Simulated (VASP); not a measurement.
# Pt (Fm-3m) in VASP: further runs

Runs on Pt. Level: r2SCAN. Tasks: single point, relaxation of cell and atoms.

Program: VASP 6.6.1. These are calculated values, not measurements. Logs are shortened: lines on timing, memory, paths and dates and some standing lists are left out, and cuts for length are marked.

## (1) The cell of the first run

The structure is cubic, space group Fm-3m (No. 225). Conventional cell: a = 3.942 Å, b = 3.942 Å, c = 3.942 Å, α = 90.00°, β = 90.00°, γ = 90.00°. Within 3.7 Å of Pt (site symmetry m-3m) lie 12 Pt at 2.79 Å.

## (2) Single point, r2SCAN

POSCAR reads:

```
Pt
1.0
    0.0000000000      1.9707992272      1.9707992272
    1.9707992272      0.0000000000      1.9707992272
    1.9707992272      1.9707992272      0.0000000000
Pt
1
Direct
    0.0000000000      0.0000000000      0.0000000000
```

INCAR.step1 reads:

```
ALGO = Normal
EDIFF = 1E-4
ENCUT = 520
GGA = PE
ISMEAR = -1
LASPH = True
LCHARG = False
LREAL = False
LWAVE = True
NBANDS = 11
NELM = 60
PREC = Accurate
SIGMA = 0.1
```

INCAR.step2 reads:

```
ALGO = Normal
EDIFF = 1E-7
ENCUT = 520
ISIF = 2
ISMEAR = -1
ISTART = 1
LASPH = True
LCHARG = False
LMIXTAU = True
LREAL = False
LWAVE = False
METAGGA = R2SCAN
NBANDS = 11
NELM = 60
PREC = Accurate
SIGMA = 0.1
```

KPOINTS reads:

```
k-points
0
Gamma
  19 19 19
```

Potentials or basis: VASP PAW PBE potentials, release 64 (Pt).

On the command line:

```sh
cat potpaw_PBE.64/Pt/POTCAR > POTCAR
cp INCAR.step1 INCAR
mpirun -np 1 vasp_std > vasp.out
cp INCAR.step2 INCAR
mpirun -np 1 vasp_std > vasp.out
```

OUTCAR:

```text
EDIFF = 1E-7
   ENCUT = 520
   ISIF = 2
   ISMEAR = -1
   ISTART = 1
   LASPH = True
   LREAL = False
   METAGGA = R2SCAN
   NELM = 60
   PREC = Accurate

 ion  position               nearest neighbor table
   1  0.000  0.000  0.000-

  LATTYP: Found a face centered cubic cell.
 ALAT       =     3.9415984544

  Lattice vectors:

 A1 = (   0.0000000000,   1.9707992272,   1.9707992272)
 A2 = (   1.9707992272,   0.0000000000,   1.9707992272)
 A3 = (   1.9707992272,   1.9707992272,   0.0000000000)

Analysis of symmetry for initial positions (statically):
=====================================================================
 Subroutine PRICEL returns:
 Original cell was already a primitive cell.

 Routine SETGRP: Setting up the symmetry group for a
 face centered cubic supercell.

 Subroutine GETGRP returns: Found 48 space group operations
 (whereof 48 operations were pure point group operations)
 out of a pool of 48 trial point group operations.

The static configuration has the point symmetry O_h .

Analysis of symmetry for dynamics (positions and initial velocities):
=====================================================================
 Subroutine PRICEL returns:
 Original cell was already a primitive cell.

 Routine SETGRP: Setting up the symmetry group for a
 face centered cubic supercell.

 Subroutine GETGRP returns: Found 48 space group operations
 (whereof 48 operations were pure point group operations)
 out of a pool of 48 trial point group operations.

The dynamic configuration has the point symmetry O_h .

 Subroutine INISYM returns: Found 48 space group operations
 (whereof 48 operations are pure point group operations),
 and found     1 'primitive' translations

----------------------------------------------------------------------------------------

                                     Primitive cell

  volume of cell :      15.3094

  direct lattice vectors                    reciprocal lattice vectors
     0.000000000  1.970799227  1.970799227    -0.253704179  0.253704179  0.253704179
     1.970799227  0.000000000  1.970799227     0.253704179 -0.253704179  0.253704179
     1.970799227  1.970799227  0.000000000     0.253704179  0.253704179 -0.253704179

  length of vectors
     2.787130996  2.787130996  2.787130996     0.439428528  0.439428528  0.439428528

  position of ions in fractional coordinates (direct lattice)
     0.000000000  0.000000000  0.000000000

  ion indices of the primitive-cell ions
   primitive index   ion index
                 1           1

----------------------------------------------------------------------------------------

 KPOINTS: k-points

Automatic generation of k-mesh.
 Grid dimensions read from file:
 generate k-points for:   19   19   19

 Generating k-lattice:

  Cartesian coordinates                     Fractional coordinates (reciprocal lattice)
    -0.013352852  0.013352852  0.013352852     0.052631579  0.000000000  0.000000000
     0.013352852 -0.013352852  0.013352852     0.000000000  0.052631579  0.000000000
     0.013352852  0.013352852 -0.013352852     0.000000000  0.000000000  0.052631579

  Length of vectors
     0.023127817  0.023127817  0.023127817

  Shift w.r.t. Gamma in fractional coordinates (k-lattice)
     0.000000000  0.000000000  0.000000000

 Subroutine IBZKPT returns following result:
 ===========================================

 Found    220 irreducible k-points:

 Following reciprocal coordinates:
            Coordinates               Weight
  0.000000  0.000000  0.000000      1.000000
  0.052632  0.000000  0.000000      8.000000
  0.105263  0.000000  0.000000      8.000000
  0.157895  0.000000  0.000000      8.000000
  0.210526  0.000000  0.000000      8.000000
  0.263158  0.000000  0.000000      8.000000
[... 16 lines left out ...]
 -0.315789  0.052632  0.000000     24.000000
 -0.263158  0.052632  0.000000     24.000000
 [... further k-points ...]
   k-points           NKPTS =    220   k-points in BZ     NKDIM =    220   number of bands    NBANDS=     11
   number of dos      NEDOS =    301   number of ions     NIONS =      1
   total plane-waves  NPLWV =  13824
   dimension x,y,z NGX =    24 NGY =   24 NGZ =   24
   dimension x,y,z NGXF=    48 NGYF=   48 NGZF=   48
   ions per type =               1
   NGX,Y,Z   is equivalent  to a cutoff of  14.32, 14.32, 14.32 a.u.
   NGXF,Y,Z  is equivalent  to a cutoff of  28.63, 28.63, 28.63 a.u.
 SYSTEM =  unknown system
   PREC   = accura    normal or accurate (medium, high low for compatibility)
   ISTART =      1    job   : 0-new  1-cont  2-samecut
   ICHARG =      0    charge: 1-file 2-atom 10-const
   ISPIN  =      1    spin polarized calculation?
   LNONCOLLINEAR =      F non collinear calculations
   LSORBIT =      F    spin-orbit coupling
   LASPH  =      T    aspherical Exc in radial PAW
   ENCUT  =  520.0 eV  38.22 Ry    6.18 a.u.   5.18  5.18  5.18*2*pi/ulx,y,z
   NELM   =     60;   NELMIN=  2; NELMDL=  0     # of ELM steps
   EDIFF  = 0.1E-06   stopping-criterion for ELM
   LREAL  =      F    real-space projection
   EDIFFG = 0.1E-05   stopping-criterion for IOM
   NSW    =      0    number of steps for IOM
   IBRION =     -1    ionic relax: 0-MD 1-quasi-New 2-CG
   NFREE  =      0    steps in history (QN), initial steepest desc. (CG)
   ISIF   =      2    stress and relaxation
   ISYM   =      2    0-nonsym 1-usesym 2-fastsym
   POTIM  = 0.5000    time-step for ionic-motion
   TEBEG  =    0.0;   TEEND  =   0.0 temperature during run
   PSTRESS=    0.0 pullay stress
   NELECT =      10.0000    total number of electrons
   NUPDOWN=      -1.0000    fix difference up-down
   EMIN   =  10.00;   EMAX   =-10.00  energy-range for DOS
   EFERMI =   0.00;   METHOD = LEGACY
   ISMEAR =    -1;   SIGMA  =   0.10  broadening in eV -4-tet -1-fermi 0-gaus
   EFERMI_NEDOS =   21; number of points for ismear=-14 and -15
   IALGO  =     38    algorithm
   IMIX   =      4    mixing-type and parameters
     AMIX     =   0.40;   BMIX     =  1.00
     AMIX_MAG =   1.60;   BMIX_MAG =  1.00
  volume/ion in A,a.u.               =      15.31       103.31
  Fermi-wavevector in a.u.,A,eV,Ry     =   1.420439  2.684240 27.451736  2.017646
  Thomas-Fermi vector in A             =   2.541354
   LORBIT       =      0    0 simple, 1 ext, 2 COOP (PROOUT), +10 PAW based schemes
   METAGGA = R2SCAN    functional components
   LHFCALC =     F    Hartree Fock is set to
   AEXX    =    0.0000 exact exchange contribution
   IVDW    =     0    specifies the selected vdW correction
   LEPSILON=     F    determine dielectric tensor
   LRPA    =     F    only Hartree local field effects (RPA)
 non-spin polarized calculation
  energy-cutoff  :      520.00
  volume of cell :       15.31
 maximum number of plane-waves:       428
 NGX is ok and might be reduce to    24

 number of electron      10.0000001 magnetization

 Free energy of the ion-electron system (eV)
  ---------------------------------------------------
  ext. energy  EPLUGINS =         0.00000000
  ---------------------------------------------------
  free energy    TOTEN  =       -51.53059201 eV

  energy without entropy =      -51.47759138  energy(sigma->0) =      -51.50409169

 E-fermi :  10.7259     XC(G=0): -14.5293

 val. band max:       10.7247582856   @ k =  -0.4737   0.2105   0.0526
 cond. band min:      10.7260139796   @ k =  -0.4737   0.4737   0.0000
 fundamental gap:      0.0012556940
 Fermi energy:        10.7258659525

 k-point     1 :       0.0000    0.0000    0.0000
  band No.  band energies     occupation
      1       0.4065      2.00000
      2       6.9067      2.00000
      3       6.9067      2.00000
      4       6.9067      2.00000
      5       9.0180      2.00000
      6       9.0180      2.00000
      7      26.2524      0.00000
      8      31.3346      0.00000
      9      31.3346      0.00000
     10      31.3346      0.00000
     11      37.1514      0.00000

 k-point     2 :       0.0526    0.0000    0.0000
  band No.  band energies     occupation
      1       0.5214      2.00000
      2       6.8560      2.00000
      3       6.9524      2.00000
      4       6.9524      2.00000
      5       8.9929      2.00000
      6       8.9929      2.00000
      7      26.4277      0.00000
      8      30.7271      0.00000
      9      31.5065      0.00000
     10      31.5065      0.00000
     11      37.8083      0.00000

 k-point     3 :       0.1053    0.0000    0.0000
  band No.  band energies     occupation
      1       0.8567      2.00000
      2       6.7238      2.00000
      3       7.0736      2.00000
      4       7.0736      2.00000
      5       8.9378      2.00000
      6       8.9378      2.00000
      7      26.9078      0.00000
      8      29.3961      0.00000
      9      32.0071      0.00000
     10      32.0071      0.00000
     11      38.5193      0.00000

 k-point     4 :       0.1579    0.0000    0.0000
  band No.  band energies     occupation
      1       1.3798      2.00000
      2       6.5691      2.00000
      3       7.2162      2.00000
      4       7.2162      2.00000
      5       8.9162      2.00000
      6       8.9162      2.00000
      7      27.4901      0.00000
      8      27.8730      0.00000
      9      32.7878      0.00000
     10      32.7878      0.00000
     11      37.0009      0.00000

 k-point     5 :       0.2105    0.0000    0.0000
  band No.  band energies     occupation
      1       2.0194      2.00000
      2       6.4935      2.00000
      3       7.2917      2.00000
      4       7.2917      2.00000
      5       9.0247      2.00000
      6       9.0247      2.00000
      7      26.0950      0.00000
      8      28.0153      0.00000
      9      33.7308      0.00000
     10      33.7308      0.00000
     11      35.6276      0.00000
[... 211 lines left out ...]
 k-point    21 :      -0.4211    0.0526    0.0000
  band No.  band energies     occupation
      1       3.4102      2.00000
      2       6.7954      2.00000
      3       6.9142      2.00000
      4       9.2205      2.00000
      5      10.4762      1.84788
      6      11.3267      0.00490
      7      17.7274      0.00000
      8      26.2121      0.00000
      9      30.2532      0.00000
     10      31.1650      0.00000
     11      39.1109      0.00000

 k-point    22 :      -0.3684    0.0526    0.0000
  band No.  band energies     occupation
      1       3.3899      2.00000
      2       6.9025      2.00000
      3       7.0028      2.00000
      4       8.3015      2.00000
      5      10.0808      1.99685
      6      10.8115      0.59617
      7      19.5074      0.00000
      8      26.5992      0.00000
      9      30.7600      0.00000
     10      32.2714      0.00000
     11      37.7254      0.00000

 k-point    23 :      -0.3158    0.0526    0.0000
  band No.  band energies     occupation
      1       3.2623      2.00000
      2       7.0272      2.00000
      3       7.1347      2.00000
      4       7.3508      2.00000
      5       9.6063      1.99997
      6      10.3115      1.96876
      7      21.5636      0.00000
      8      27.1821      0.00000
      9      31.5773      0.00000
     10      33.7790      0.00000
     11      36.1131      0.00000

 k-point    24 :      -0.2632    0.0526    0.0000
  band No.  band energies     occupation
      1       2.9127      2.00000
      2       6.6519      2.00000
      3       7.2154      2.00000
      4       7.2763      2.00000
      5       9.1448      2.00000
      6       9.8324      1.99974
      7      23.6335      0.00000
      8      27.8225      0.00000
      9      32.4404      0.00000
     10      34.7298      0.00000
     11      35.5500      0.00000

 [... further k-points ...]

------------------------ aborting loop because EDIFF is reached ----------------------------------------

  FORCE on cell =-STRESS in cart. coord.  units (eV):
  Direction    XX          YY          ZZ          XY          YZ          ZX
  --------------------------------------------------------------------------------------
  -------------------------------------------------------------------------------------
  Total        0.0657962      0.0657962      0.0657962      0.0000000     -0.0000000     -0.0000000
  in kB        6.8857927      6.8857927      6.8857927      0.0000000     -0.0000000     -0.0000000
  external PRESSURE =       6.8857927 kB  Pullay stress =       0.0000000 kB

 VOLUME and BASIS-vectors are now :
 -----------------------------------------------------------------------------
  energy-cutoff  :      520.00
  volume of cell :       15.31
      direct lattice vectors                 reciprocal lattice vectors
     0.000000000  1.970799227  1.970799227    -0.253704179  0.253704179  0.253704179
     1.970799227  0.000000000  1.970799227     0.253704179 -0.253704179  0.253704179
     1.970799227  1.970799227  0.000000000     0.253704179  0.253704179 -0.253704179

 POSITION                                       TOTAL-FORCE (eV/Angst)
 -----------------------------------------------------------------------------------
      0.00000      0.00000      0.00000         0.000000      0.000000      0.000000
 -----------------------------------------------------------------------------------
    total drift:                               -0.000000     -0.000000     -0.000000

  FREE ENERGIE OF THE ION-ELECTRON SYSTEM (eV)
  ---------------------------------------------------
  free  energy   TOTEN  =       -51.5305920099 eV

  energy  without entropy=      -51.4775913753  energy(sigma->0) =      -51.50409169
```

Wall time 2.7 min (1 thread of AMD EPYC 7R13 (Zen 3), shared host); peak memory 0.14 GiB.

Results:

| Quantity | Value |
| --- | --- |
| Free energy | -51.5306 eV |
| Pressure | 0.7 GPa |
| Band gap on the k mesh | zero (bands 5 and 6 overlap by 2.29 eV) |

Caveat: the PAW data sets were made with another functional, which shifts forces and pressure a little; spin-orbit coupling is left out, which moves the levels of the heavy elements.

## (3) Single point, r2SCAN

POSCAR reads:

```
Pt
1.0
    1.9707992272      1.9707992272      0.0000000000
   -1.9707992272      1.9707992272      0.0000000000
    0.0000000000      0.0000000000      3.9415984544
Pt
2
Direct
    0.0000000000      0.0000000000      0.0000000000
    0.5000000000      0.5000000000      0.5000000000
```

INCAR.step1 reads:

```
  PREC = Accurate
  ENCUT = 520
  ISMEAR = -1
  SIGMA = 0.1
  LREAL = False
  LASPH = True
  NELM = 80
  NBANDS = 17
  GGA = PE
  ALGO = Normal
  EDIFF = 1E-4
  LWAVE = True
  LCHARG = False
```

INCAR.step2 reads:

```
  PREC = Accurate
  ENCUT = 520
  EDIFF = 1E-6
  ISMEAR = -1
  SIGMA = 0.1
  LREAL = False
  LASPH = True
  NELM = 80
  ALGO = Normal
  ISIF = 2
  LWAVE = False
  LCHARG = True
  METAGGA = R2SCAN
  LMIXTAU = True
  LELF = True
  LVHAR = True
  NBANDS = 17
  ISTART = 1
```

KPOINTS reads:

```
regular mesh
0
Gamma
  13 13 9
```

Potentials or basis: VASP PAW PBE potentials, release 64 (Pt).

On the command line:

```sh
cat potpaw_PBE.64/Pt/POTCAR > POTCAR
cp INCAR.step1 INCAR
mpirun -np 1 vasp_std > vasp.out
cp INCAR.step2 INCAR
mpirun -np 1 vasp_std > vasp.out
```

Run time: 3.3 min. Hardware: 1 thread of AMD EPYC 7R13 (Zen 3), shared host; peak memory 0.16 GiB.

It converged, with:

```
Free energy            : -103.0565 eV
Pressure               : 0.7 GPa
Band gap on the k mesh : zero (bands 10 and 11 overlap by 1.58 eV)
```

Levels at points of the mesh, in eV from the Fermi level:
```csv
k point,band 6,band 7,band 8,band 9,band 10,band 11,band 12,band 13,band 14,band 15
"(0.00, 0.00, 0.00)",-3.82,-1.71,-1.71,-0.06,0.51,0.51,1.98,9.18,11.98,11.98
```

Caveat: the PAW data sets were made with another functional, which shifts forces and pressure a little; spin-orbit coupling is left out, which moves the levels of the heavy elements.

(Continued in part 2 of 2.)
